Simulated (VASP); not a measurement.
# CaSiSb (P4/nmm) in VASP: single point with PBE

Aim: the single point of CaSiSb with PBE.

Program: VASP 6.6.1. These are calculated values, not measurements. Logs are shortened: lines on timing, memory, paths and dates and some standing lists are left out, and cuts for length are marked.

## (1) The cell of the first run

It takes space group P4/nmm (No. 129, tetragonal). Conventional cell: a = 3.841 Å, b = 3.841 Å, c = 8.521 Å, α = 90.00°, β = 90.00°, γ = 90.00°. Ca (site symmetry 4mm) has 4 Si at 2.86 Å and 5 Sb at 2.95 to 3.13 Å and 4 Ca at 3.84 Å within 3.9 Å. Within 3.6 Å of Si (site symmetry -4m2) lie 4 Si at 2.72 Å and 4 Ca at 2.86 Å. Within 3.9 Å of Sb (site symmetry 4mm) lie 5 Ca at 2.95 to 3.13 Å and 8 Sb at 3.35 to 3.84 Å and 4 Si at 3.80 Å.

## (2) Single point, PBE

Input file INCAR:

```
SYSTEM = CaSiSb
  PREC = Accurate
  ENCUT = 520
  EDIFF = 1E-6
  ISMEAR = 0
  SIGMA = 0.1017
  LREAL = .FALSE.
  LASPH = .TRUE.
  NELM = 100
  ALGO = Normal
  ISIF = 2
  LWAVE = .FALSE.
  LCHARG = .TRUE.
  GGA = PE
  LELF = .TRUE.
  LVHAR = .TRUE.
  NBANDS = 28
```

Input file KPOINTS:

```
regular mesh
0
G
  9 9 4
  0 0 0
```

Input file POSCAR:

```
CaSiSb
1.0
    3.8406810000      0.0000000000      0.0000000000
    0.0000000000      3.8406810000      0.0000000000
    0.0000000000      0.0000000000      8.5209350000
Ca Si Sb
2 2 2
Direct
    0.2500000000      0.2500000000      0.2487500000
    0.7500000000      0.7500000000      0.7512500000
    0.7500000000      0.2500000000      0.0000000000
    0.2500000000      0.7500000000      0.0000000000
    0.2500000000      0.2500000000      0.6155600000
    0.7500000000      0.7500000000      0.3844400000
```

Potentials or basis: VASP PAW PBE potentials, release 64 (Ca_sv, Si, Sb).

Launch:

```console
$ cat potpaw_PBE.64/Ca_sv/POTCAR potpaw_PBE.64/Si/POTCAR potpaw_PBE.64/Sb/POTCAR > POTCAR
$ mpirun -np 1 vasp_std > vasp.out
```

OUTCAR:

```text
SYSTEM = CaSiSb
   PREC = Accurate
   ENCUT = 520
   EDIFF = 1E-6
   ISMEAR = 0
   LREAL = .FALSE.
   LASPH = .TRUE.
   NELM = 100
   ISIF = 2
   GGA = PE

 ion  position               nearest neighbor table
   1  0.250  0.250  0.249-   3 2.86   4 2.86   4 2.86   3 2.86   6 2.95   6 2.95   6 2.95   6 2.95
                             5 3.13
   2  0.750  0.750  0.751-   3 2.86   4 2.86   3 2.86   4 2.86   5 2.95   5 2.95   5 2.95   5 2.95
                             6 3.13
   3  0.750  0.250  0.000-   4 2.72   4 2.72   4 2.72   4 2.72   2 2.86   1 2.86   1 2.86   2 2.86

   4  0.250  0.750  0.000-   3 2.72   3 2.72   3 2.72   3 2.72   2 2.86   2 2.86   1 2.86   1 2.86

   5  0.250  0.250  0.616-   2 2.95   2 2.95   2 2.95   2 2.95   1 3.13   6 3.35   6 3.35   6 3.35
                             6 3.35
   6  0.750  0.750  0.384-   1 2.95   1 2.95   1 2.95   1 2.95   2 3.13   5 3.35   5 3.35   5 3.35
                             5 3.35

  LATTYP: Found a simple tetragonal cell.
 ALAT       =     3.8406810000
 C/A-ratio  =     2.2186000347

  Lattice vectors:

 A1 = (   3.8406810000,   0.0000000000,   0.0000000000)
 A2 = (   0.0000000000,   3.8406810000,   0.0000000000)
 A3 = (   0.0000000000,   0.0000000000,   8.5209350000)

Analysis of symmetry for initial positions (statically):
=====================================================================
 Subroutine PRICEL returns:
 Original cell was already a primitive cell.

 Routine SETGRP: Setting up the symmetry group for a
 simple tetragonal supercell.

 Subroutine GETGRP returns: Found 16 space group operations
 (whereof  4 operations were pure point group operations)
 out of a pool of 16 trial point group operations.

The static configuration has the point symmetry C_2h.
 The point group associated with its full space group is D_4h.

Analysis of symmetry for dynamics (positions and initial velocities):
=====================================================================
 Subroutine PRICEL returns:
 Original cell was already a primitive cell.

 Routine SETGRP: Setting up the symmetry group for a
 simple tetragonal supercell.

 Subroutine GETGRP returns: Found 16 space group operations
 (whereof  4 operations were pure point group operations)
 out of a pool of 16 trial point group operations.

The dynamic configuration has the point symmetry C_2h.
 The point group associated with its full space group is D_4h.

 Subroutine INISYM returns: Found 16 space group operations
 (whereof  4 operations are pure point group operations),
 and found     1 'primitive' translations

----------------------------------------------------------------------------------------

                                     Primitive cell

  volume of cell :     125.6909

  direct lattice vectors                    reciprocal lattice vectors
     3.840681000  0.000000000  0.000000000     0.260370492  0.000000000  0.000000000
     0.000000000  3.840681000  0.000000000     0.000000000  0.260370492  0.000000000
     0.000000000  0.000000000  8.520935000     0.000000000  0.000000000  0.117358013

  length of vectors
     3.840681000  3.840681000  8.520935000     0.260370492  0.260370492  0.117358013

  position of ions in fractional coordinates (direct lattice)
     0.250000000  0.250000000  0.248750000
     0.750000000  0.750000000  0.751250000
     0.750000000  0.250000000  0.000000000
     0.250000000  0.750000000  0.000000000
     0.250000000  0.250000000  0.615560000
     0.750000000  0.750000000  0.384440000

  ion indices of the primitive-cell ions
   primitive index   ion index
                 1           1
                 2           2
                 3           3
                 4           4
                 5           5
                 6           6

----------------------------------------------------------------------------------------

 KPOINTS: regular mesh

Automatic generation of k-mesh.
 Grid dimensions read from file:
 generate k-points for:    9    9    4

 Generating k-lattice:

  Cartesian coordinates                     Fractional coordinates (reciprocal lattice)
     0.028930055  0.000000000  0.000000000     0.111111111  0.000000000  0.000000000
     0.000000000  0.028930055  0.000000000     0.000000000  0.111111111  0.000000000
     0.000000000  0.000000000  0.029339503     0.000000000  0.000000000  0.250000000

  Length of vectors
     0.028930055  0.028930055  0.029339503

  Shift w.r.t. Gamma in fractional coordinates (k-lattice)
     0.000000000  0.000000000  0.000000000

 Subroutine IBZKPT returns following result:
 ===========================================

 Found     45 irreducible k-points:

 Following reciprocal coordinates:
            Coordinates               Weight
  0.000000  0.000000  0.000000      1.000000
  0.111111  0.000000  0.000000      4.000000
  0.222222  0.000000  0.000000      4.000000
  0.333333  0.000000  0.000000      4.000000
  0.444444  0.000000  0.000000      4.000000
  0.111111  0.111111  0.000000      4.000000
[... 16 lines left out ...]
  0.333333  0.111111  0.250000     16.000000
  0.444444  0.111111  0.250000     16.000000
 [... further k-points ...]
   k-points           NKPTS =     45   k-points in BZ     NKDIM =     45   number of bands    NBANDS=     28
   number of dos      NEDOS =    301   number of ions     NIONS =      6
   total plane-waves  NPLWV =  57600
   dimension x,y,z NGX =    30 NGY =   30 NGZ =   64
   dimension x,y,z NGXF=    60 NGYF=   60 NGZF=  128
   ions per type =               2   2   2
   NGX,Y,Z   is equivalent  to a cutoff of  12.99, 12.99, 12.49 a.u.
   NGXF,Y,Z  is equivalent  to a cutoff of  25.97, 25.97, 24.97 a.u.
 SYSTEM =  CaSiSb
   PREC   = accura    normal or accurate (medium, high low for compatibility)
   ISTART =      0    job   : 0-new  1-cont  2-samecut
   ICHARG =      2    charge: 1-file 2-atom 10-const
   ISPIN  =      1    spin polarized calculation?
   LNONCOLLINEAR =      F non collinear calculations
   LSORBIT =      F    spin-orbit coupling
   LASPH  =      T    aspherical Exc in radial PAW
   ENCUT  =  520.0 eV  38.22 Ry    6.18 a.u.   7.14  7.14 15.84*2*pi/ulx,y,z
   NELM   =    100;   NELMIN=  2; NELMDL= -5     # of ELM steps
   EDIFF  = 0.1E-05   stopping-criterion for ELM
   LREAL  =      F    real-space projection
[... 7 lines left out ...]
   TEBEG  =    0.0;   TEEND  =   0.0 temperature during run
   PSTRESS=    0.0 pullay stress
   NELECT =      38.0000    total number of electrons
   NUPDOWN=      -1.0000    fix difference up-down
   EMIN   =  10.00;   EMAX   =-10.00  energy-range for DOS
   EFERMI =   0.00;   METHOD = LEGACY
   ISMEAR =     0;   SIGMA  =   0.10  broadening in eV -4-tet -1-fermi 0-gaus
   EFERMI_NEDOS =   21; number of points for ismear=-14 and -15
   IALGO  =     38    algorithm
   IMIX   =      4    mixing-type and parameters
     AMIX     =   0.40;   BMIX     =  1.00
     AMIX_MAG =   1.60;   BMIX_MAG =  1.00
  volume/ion in A,a.u.               =      20.95       141.37
  Fermi-wavevector in a.u.,A,eV,Ry     =   1.098756  2.076349 16.425849  1.207266
  Thomas-Fermi vector in A             =   2.235139
   LORBIT       =      0    0 simple, 1 ext, 2 COOP (PROOUT), +10 PAW based schemes
   GGA     = PE    functional components
   LHFCALC =     F    Hartree Fock is set to
   AEXX    =    0.0000 exact exchange contribution
   IVDW    =     0    specifies the selected vdW correction
   LEPSILON=     F    determine dielectric tensor
   LRPA    =     F    only Hartree local field effects (RPA)
 non-spin polarized calculation
 Gauss-broadening in eV      SIGMA  =   0.10
  energy-cutoff  :      520.00
  volume of cell :      125.69
 maximum number of plane-waves:      3415
 NGX is ok and might be reduce to    30

 number of electron      38.0000000 magnetization

 Free energy of the ion-electron system (eV)
  ---------------------------------------------------
  ext. energy  EPLUGINS =         0.00000000
  ---------------------------------------------------
  free energy    TOTEN  =       -22.42019090 eV

  energy without entropy =      -22.39740661  energy(sigma->0) =      -22.40879875

 E-fermi :   7.0272     XC(G=0): -10.4196

 val. band max:        6.9965824181   @ k =   0.4444   0.1111   0.0000
 cond. band min:       7.0275301687   @ k =   0.3333   0.0000   0.2500
 fundamental gap:      0.0309477506
 Fermi energy:         7.0271706610

 k-point     1 :       0.0000    0.0000    0.0000
  band No.  band energies     occupation
      1     -32.5466      2.00000
      2     -32.5451      2.00000
      3     -13.8175      2.00000
      4     -13.7535      2.00000
      5     -13.6586      2.00000
      6     -13.6586      2.00000
[... 20 lines left out ...]
     27      11.5846      0.00000
     28      11.8996      0.00000

 k-point     2 :       0.1111    0.0000    0.0000
  band No.  band energies     occupation
      1     -32.5455      2.00000
      2     -32.5441      2.00000
      3     -13.8123      2.00000
      4     -13.7523      2.00000
      5     -13.6779      2.00000
      6     -13.6729      2.00000
[... 20 lines left out ...]
     27      11.7839      0.00000
     28      11.8307      0.00000

 k-point     3 :       0.2222    0.0000    0.0000
  band No.  band energies     occupation
      1     -32.5427      2.00000
      2     -32.5416      2.00000
      3     -13.7987      2.00000
      4     -13.7499      2.00000
      5     -13.7263      2.00000
      6     -13.7228      2.00000
[... 20 lines left out ...]
     27      11.4967      0.00000
     28      11.7409      0.00000

 k-point     4 :       0.3333    0.0000    0.0000
  band No.  band energies     occupation
      1     -32.5396      2.00000
      2     -32.5389      2.00000
      3     -13.7845      2.00000
      4     -13.7810      2.00000
      5     -13.7751      2.00000
      6     -13.7487      2.00000
[... 578 lines left out ...]
     27      11.5787      0.00000
     28      12.0997      0.00000

 k-point    23 :       0.3333    0.1111    0.2500
  band No.  band energies     occupation
      1     -32.5385      2.00000
      2     -32.5380      2.00000
      3     -13.7855      2.00000
      4     -13.7780      2.00000
      5     -13.7643      2.00000
      6     -13.7475      2.00000
[... 20 lines left out ...]
     27      11.7946      0.00000
     28      12.1231      0.00000

 k-point    24 :       0.4444    0.1111    0.2500
  band No.  band energies     occupation
      1     -32.5364      2.00000
      2     -32.5362      2.00000
      3     -13.8134      2.00000
      4     -13.8125      2.00000
      5     -13.7569      2.00000
      6     -13.7499      2.00000
[... 20 lines left out ...]
     27      11.9642      0.00000
     28      12.1004      0.00000

 [... further k-points ...]

------------------------ aborting loop because EDIFF is reached ----------------------------------------

  FORCE on cell =-STRESS in cart. coord.  units (eV):
  Direction    XX          YY          ZZ          XY          YZ          ZX
  --------------------------------------------------------------------------------------
  -------------------------------------------------------------------------------------
  Total        8.9607956      8.9607956     12.0206651     -0.0000000      0.0000000     -0.0000000
  in kB      114.2229645    114.2229645    153.2270195     -0.0000000      0.0000000     -0.0000000
  external PRESSURE =     127.2243162 kB  Pullay stress =       0.0000000 kB

 VOLUME and BASIS-vectors are now :
 -----------------------------------------------------------------------------
  energy-cutoff  :      520.00
  volume of cell :      125.69
      direct lattice vectors                 reciprocal lattice vectors
     3.840681000  0.000000000  0.000000000     0.260370492  0.000000000  0.000000000
     0.000000000  3.840681000  0.000000000     0.000000000  0.260370492  0.000000000
     0.000000000  0.000000000  8.520935000     0.000000000  0.000000000  0.117358013

 POSITION                                       TOTAL-FORCE (eV/Angst)
 -----------------------------------------------------------------------------------
      0.96017      0.96017      2.11958         0.000000     -0.000000      0.000007
      2.88051      2.88051      6.40135        -0.000000      0.000000     -0.000007
      2.88051      0.96017      0.00000        -0.000000     -0.000000     -0.000000
      0.96017      2.88051      0.00000         0.000000     -0.000000      0.000000
      0.96017      0.96017      5.24515        -0.000000     -0.000000     -0.881779
      2.88051      2.88051      3.27579        -0.000000     -0.000000      0.881779
 -----------------------------------------------------------------------------------
    total drift:                               -0.000000      0.000000     -0.000000

  FREE ENERGIE OF THE ION-ELECTRON SYSTEM (eV)
  ---------------------------------------------------
  free  energy   TOTEN  =       -22.4201908965 eV

  energy  without entropy=      -22.3974066075  energy(sigma->0) =      -22.40879875
```

Wall time 2.2 min (1 thread of Intel Xeon 8481C, shared host); peak memory 0.32 GiB.

What came out:

| Item | Value |
| --- | --- |
| Free energy | -22.4202 eV |
| Pressure | 12.7 GPa |
| Largest force | 0.882 eV/Å |
| Band gap on the k mesh | zero (bands 19 and 20 overlap by 1.44 eV) |

Forces on the atoms (eV/Å):
```
Ca   0.000  0.000  0.000
Ca   0.000  0.000  0.000
Si   0.000  0.000  0.000
Si   0.000  0.000  0.000
Sb   0.000  0.000 -0.882
Sb   0.000  0.000  0.882
```

Levels at points of the mesh, in eV from the Fermi level:
```csv
k point,band 14,band 15,band 16,band 17,band 18,band 19,band 20,band 21,band 22,band 23
"(0.00, 0.00, 0.00)",-2.45,-1.66,-1.66,-0.83,-0.83,0.44,1.61,2.05,2.05,2.07
"(0.00, 0.00, 0.50)",-1.65,-1.65,-0.85,-0.85,-0.35,0.26,0.50,2.09,2.09,3.02
```

Caveat: the cell stands under pressure; spin-orbit coupling is left out, which moves the levels of the heavy elements.

The gap in the log of VASP goes by the Fermi energy; the results here count the filled bands.